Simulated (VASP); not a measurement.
# BeCd2Te3 (P-3m1) in VASP: relaxation of cell and atoms with PBE

Aim: the relaxation of cell and atoms of BeCd2Te3 with PBE.

Everything below comes from runs of VASP 6.6.1. Logs are shortened: lines on timing, memory, paths and dates and some standing lists are left out, and cuts for length are marked.

### 1 The cell of the first run

Symmetry: P-3m1, No. 164, trigonal system. The conventional cell has a = 4.141 Å, b = 4.141 Å, c = 10.284 Å, α = 90.00°, β = 90.00°, γ = 120.00°. Within 3.7 Å of Be (site symmetry -3m) lie 6 Te at 2.77 Å. Within 4.4 Å of Cd (site symmetry 3m) lie 6 Te at 3.01 to 3.06 Å and 3 Be at 4.09 Å and 9 Cd at 4.14 to 4.36 Å. Te (site symmetry 3m) has 3 Be at 2.77 Å and 3 Cd at 3.06 Å and 3 Te at 3.69 Å within 3.7 Å. Te (site symmetry -3m) has 6 Cd at 3.01 Å and 6 Te at 4.14 Å within 4.2 Å.

The cell was generated, and may not be a known phase.

### 2 Relaxation of cell and atoms, PBE

INCAR reads:

```
ALGO = Normal ; EDIFF = 1E-7
EDIFFG = -0.01 ; ENCUT = 600
GGA = PE ; GGA_COMPAT = F
IBRION = 2 ; ISIF = 3
ISMEAR = 0 ; LASPH = T
LCHARG = F ; LREAL = F
LWAVE = F ; NELM = 120
NELMIN = 4 ; NSW = 100
PREC = Accurate ; SIGMA = 0.1
```

KPOINTS reads:

```
k-points
0
Gamma
  12 12 4
```

POSCAR reads:

```
BeCd2Te3
1.0
    4.1407664917      0.0000000000      0.0000000000
   -2.0703832458      3.5860089729      0.0000000000
    0.0000000000      0.0000000000     10.2841194048
Be Cd Te
1 2 3
Direct
    0.0000000000      0.0000000000      0.5000000000
    0.3333333333      0.6666666667      0.8229254316
    0.6666666667      0.3333333333      0.1770745684
    0.3333333333      0.6666666667      0.3634635778
    0.6666666667      0.3333333333      0.6365364222
    0.0000000000      0.0000000000      0.0000000000
```

Potentials or basis: VASP PAW PBE potentials, release 64 (Be, Cd, Te).

Run with:

```sh
$ cat potpaw_PBE.64/Be/POTCAR potpaw_PBE.64/Cd/POTCAR potpaw_PBE.64/Te/POTCAR > POTCAR
$ mpirun -np 1 vasp_std > vasp.out
```

OUTCAR:

```text
EDIFF = 1E-7
   EDIFFG = -0.01
   ENCUT = 600
   GGA = PE
   IBRION = 2
   ISIF = 3
   ISMEAR = 0
   LASPH = T
   LREAL = F
   NELM = 120
   NELMIN = 4
   NSW = 100
   PREC = Accurate

 ion  position               nearest neighbor table
   1  0.000  0.000  0.500-   4 2.77   5 2.77   4 2.77   5 2.77   5 2.77   4 2.77
   2  0.333  0.667  0.823-   6 3.01   6 3.01   6 3.01   5 3.06   5 3.06   5 3.06
   3  0.667  0.333  0.177-   6 3.01   6 3.01   6 3.01   4 3.06   4 3.06   4 3.06
   4  0.333  0.667  0.363-   1 2.77   1 2.77   1 2.77   3 3.06   3 3.06   3 3.06
   5  0.667  0.333  0.637-   1 2.77   1 2.77   1 2.77   2 3.06   2 3.06   2 3.06
   6  0.000  0.000  0.000-   2 3.01   3 3.01   2 3.01   3 3.01   3 3.01   2 3.01

  LATTYP: Found a hexagonal cell.
 ALAT       =     4.1407664917
 C/A-ratio  =     2.4836269868

  Lattice vectors:

 A1 = (   4.1407664917,   0.0000000000,   0.0000000000)
 A2 = (  -2.0703832458,   3.5860089729,   0.0000000000)
 A3 = (   0.0000000000,   0.0000000000,  10.2841194048)

Analysis of symmetry for initial positions (statically):
=====================================================================
 Subroutine PRICEL returns:
 Original cell was already a primitive cell.

 Routine SETGRP: Setting up the symmetry group for a
 hexagonal supercell.

 Subroutine GETGRP returns: Found 12 space group operations
 (whereof 12 operations were pure point group operations)
 out of a pool of 24 trial point group operations.

The static configuration has the point symmetry D_3d.

Analysis of symmetry for dynamics (positions and initial velocities):
=====================================================================
 Subroutine PRICEL returns:
 Original cell was already a primitive cell.

 Routine SETGRP: Setting up the symmetry group for a
 hexagonal supercell.

 Subroutine GETGRP returns: Found 12 space group operations
 (whereof 12 operations were pure point group operations)
 out of a pool of 24 trial point group operations.

The dynamic configuration has the point symmetry D_3d.

 Subroutine INISYM returns: Found 12 space group operations
 (whereof 12 operations are pure point group operations),
 and found     1 'primitive' translations

----------------------------------------------------------------------------------------

                                     Primitive cell

  volume of cell :     152.7071

  direct lattice vectors                    reciprocal lattice vectors
     4.140766492  0.000000000  0.000000000     0.241501181  0.139430772  0.000000000
[... 105 lines left out ...]
   NELECT =      44.0000    total number of electrons
   NUPDOWN=      -1.0000    fix difference up-down
   EMIN   =  10.00;   EMAX   =-10.00  energy-range for DOS
   EFERMI =   0.00;   METHOD = LEGACY
   ISMEAR =     0;   SIGMA  =   0.10  broadening in eV -4-tet -1-fermi 0-gaus
   EFERMI_NEDOS =   21; number of points for ismear=-14 and -15
   IALGO  =     38    algorithm
   IMIX   =      4    mixing-type and parameters
     AMIX     =   0.40;   BMIX     =  1.00
     AMIX_MAG =   1.60;   BMIX_MAG =  1.00
  volume/ion in A,a.u.               =      25.45       171.75
  Fermi-wavevector in a.u.,A,eV,Ry     =   1.081283  2.043328 15.907559  1.169173
  Thomas-Fermi vector in A             =   2.217295
   LORBIT       =      0    0 simple, 1 ext, 2 COOP (PROOUT), +10 PAW based schemes
   GGA     = PE    functional components
   LHFCALC =     F    Hartree Fock is set to
   AEXX    =    0.0000 exact exchange contribution
   IVDW    =     0    specifies the selected vdW correction
   LEPSILON=     F    determine dielectric tensor
   LRPA    =     F    only Hartree local field effects (RPA)
 conjugate gradient relaxation of ions
 non-spin polarized calculation
 Gauss-broadening in eV      SIGMA  =   0.10
  energy-cutoff  :      600.00
  volume of cell :      152.71
 maximum number of plane-waves:      5118
 NGX is ok and might be reduce to    36

--------------------------------------- Ionic step        1  -------------------------------------------

 number of electron      44.0000002 magnetization

 Free energy of the ion-electron system (eV)
  ---------------------------------------------------
  ext. energy  EPLUGINS =         0.00000000
  ---------------------------------------------------
  free energy    TOTEN  =       -15.26981604 eV

  energy without entropy =      -15.25304700  energy(sigma->0) =      -15.26143152

------------------------ aborting loop because EDIFF is reached ----------------------------------------

  FORCE on cell =-STRESS in cart. coord.  units (eV):
  Direction    XX          YY          ZZ          XY          YZ          ZX
  --------------------------------------------------------------------------------------
  -------------------------------------------------------------------------------------
  Total       -0.1727245     -0.1727245      0.7230931     -0.0000000     -0.0000000      0.0000000
  in kB       -1.8121969     -1.8121969      7.5865720     -0.0000000     -0.0000000      0.0000000
  external PRESSURE =       1.3207260 kB  Pullay stress =       0.0000000 kB
[... 307 lines left out ...]
--------------------------------------- Ionic step        9  -------------------------------------------

 number of electron      43.9999998 magnetization

 Free energy of the ion-electron system (eV)
  ---------------------------------------------------
  ext. energy  EPLUGINS =         0.00000000
  ---------------------------------------------------
  free energy    TOTEN  =       -15.27811039 eV

  energy without entropy =      -15.26333590  energy(sigma->0) =      -15.27072315

 E-fermi :   4.7647     XC(G=0):  -9.7798

 val. band max:        4.7618582796   @ k =   0.4167   0.0833   0.2500
 cond. band min:       4.7769972329   @ k =   0.3333   0.0833   0.0000
 fundamental gap:      0.0151389533
 Fermi energy:         4.7646596964

 k-point     1 :       0.0000    0.0000    0.0000
  band No.  band energies     occupation
      1      -7.3568      2.00000
      2      -6.6328      2.00000
      3      -6.1440      2.00000
      4      -3.7721      2.00000
      5      -3.7721      2.00000
      6      -3.7068      2.00000
[... 685 lines left out ...]
     25       7.5246      0.00000
     26       8.6792      0.00000

 [... further k-points ...]

------------------------ aborting loop because EDIFF is reached ----------------------------------------

  FORCE on cell =-STRESS in cart. coord.  units (eV):
  Direction    XX          YY          ZZ          XY          YZ          ZX
  --------------------------------------------------------------------------------------
  -------------------------------------------------------------------------------------
  Total       -0.0393475     -0.0393475      0.0036922     -0.0000000      0.0000000     -0.0000000
  in kB       -0.4120871     -0.4120871      0.0386683     -0.0000000      0.0000000     -0.0000000
  external PRESSURE =      -0.2618353 kB  Pullay stress =       0.0000000 kB
[... 21 lines left out ...]
  FREE ENERGIE OF THE ION-ELECTRON SYSTEM (eV)
  ---------------------------------------------------
  free  energy   TOTEN  =       -15.2781103928 eV

  energy  without entropy=      -15.2633359034  energy(sigma->0) =      -15.27072315

 reached required accuracy - stopping structural energy minimisation
```

OSZICAR:

```text
N       E                     dE             d eps       ncg     rms          rms(c)
DAV:   1     0.278115806171E+03    0.27812E+03   -0.21001E+04  3588   0.165E+03
DAV:   2     0.288342314463E+01   -0.27523E+03   -0.26970E+03  3940   0.340E+02
DAV:   3    -0.155571140593E+02   -0.18441E+02   -0.17994E+02  4400   0.843E+01
DAV:   4    -0.158972181437E+02   -0.34010E+00   -0.33836E+00  4260   0.952E+00
[... 77 lines left out ...]
DAV:   2    -0.152781246548E+02    0.58076E-04   -0.28473E-04  4232   0.160E-01    0.224E-02
DAV:   3    -0.152781150847E+02    0.95700E-05   -0.23471E-05  4090   0.373E-02    0.192E-02
DAV:   4    -0.152781110790E+02    0.40057E-05   -0.30844E-06  3816   0.108E-02    0.413E-03
DAV:   5    -0.152781104095E+02    0.66949E-06   -0.69404E-07  3720   0.791E-03    0.321E-03
DAV:   6    -0.152781103928E+02    0.16722E-07   -0.50666E-08  1910   0.189E-03
   9 F= -.15278110E+02 E0= -.15270723E+02  d E =-.670297E-04
```

It took 16 min on 1 thread of Intel Xeon 6975P-C (Granite Rapids), shared host; peak memory 0.57 GiB.

Results:

```yaml
Free_energy: -15.2781 eV
Relaxed_volume: 25.50 Å³/atom
Relaxed_cell: a = 4.109 Å, b = 4.109 Å, c = 10.464 Å, α = 90.00°, β = 90.00°, γ = 120.00°
Space_group_after_relaxing_to_0.1_Å: P-3m1 (No. 164)
Energy_gained_by_relaxing: 1.4 meV/atom
Ionic_steps: 9
Pressure_after_relaxing: 0.0 GPa
Largest_force_after_relaxing: 0.008 eV/Å
Band_gap_on_the_k_mesh: zero (bands 22 and 23 overlap by 0.74 eV)
```

Forces on the atoms (eV/Å):
```
Be   0.000  0.000  0.000
Cd   0.000  0.000 -0.008
Cd   0.000  0.000  0.008
Te   0.000  0.000  0.004
Te   0.000  0.000 -0.004
Te   0.000  0.000  0.000
```

The path:
```csv
step,energy change (eV),largest force (eV/Å),pressure (GPa),volume (Å³)
1,0.0000,0.0179,0.13,152.71
2,-0.0039,0.0165,-0.05,153.17
3,-0.0064,0.0221,-0.39,154.10
4,-0.0079,0.0297,-0.05,153.02
5,-0.0080,0.0291,-0.08,153.12
6,-0.0082,0.0230,-0.01,152.94
7,-0.0082,0.0186,0.04,152.80
8,-0.0083,0.0122,0.00,152.91
9,-0.0083,0.0079,-0.03,152.98
```

Final structure:
```xyz
6
Lattice="4.1087 0.0000 0.0000 -2.0543 3.5582 0.0000 0.0000 0.0000 10.4641" Properties=species:S:1:pos:R:3 pbc="T T T"
Be   -2.0543    3.5582    5.2320
Cd    0.0000    2.3722    8.6050
Cd    2.0543    1.1861    1.8591
Te    0.0000    2.3722    3.8097
Te    2.0543    1.1861    6.6544
Te   -2.0543    3.5582    0.0000
```

Caveat: semilocal functionals underestimate gaps, and a narrow one can read as zero; spin-orbit coupling is left out, which moves the levels of the heavy elements.
